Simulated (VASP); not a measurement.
Wanted: the native input for a VASP 6.6.1 run.

| Property | Result |
| --- | --- |
| Task | single point |
| Functional | PBE |
| Potentials or basis | VASP PAW PBE potentials, release 64 (Mg_sv, O) |
| Cutoff | 840 eV |
| k mesh | 16 × 16 × 16 |
| Occupations | gaussian, width 0.02 eV |
| Spin | no spin polarisation |
| Dipole correction | no |
| Further INCAR settings | ALGO = Normal; EDIFF = 1e-06; NBANDS = 15 |

The structure of MgO lies in POSCAR:

```
MgO
1.0
    0.0000000000      2.1085000000      2.1085000000
    2.1085000000      0.0000000000      2.1085000000
    2.1085000000      2.1085000000      0.0000000000
Mg O
1 1
Direct
    0.0000000000      0.0000000000      0.0000000000
    0.5000000000      0.5000000000      0.5000000000
```

One way to write it, as run:

INCAR

```
SYSTEM = MgO
PREC = Accurate
ENCUT = 840
EDIFF = 1E-6
ISMEAR = 0
SIGMA = 0.02
LREAL = .False.
LASPH = .True.
NELM = 120
ALGO = Normal
ISIF = 2
LWAVE = .False.
LCHARG = .False.
GGA = PE
NBANDS = 15
GGA_COMPAT = .False.
```

KPOINTS

```
regular mesh
0
Gamma
  16 16 16
  0 0 0
```

Potentials or basis: VASP PAW PBE potentials, release 64 (Mg_sv, O).

Command:

```sh
$ cat potpaw_PBE.64/Mg_sv/POTCAR potpaw_PBE.64/O/POTCAR > POTCAR
$ mpirun -np 1 vasp_std > vasp.out
```

Results of the run:

The pressure is 4.2 GPa. The band gap on the k mesh is 4.71 eV.

Caveat: the cell stands under pressure.

Wall time 84 s on 1 thread of Intel(R) Xeon(R) Platinum 8375C CPU @ 2.90GHz (Ice Lake), with other jobs on the host, peak memory 0.2 GiB.
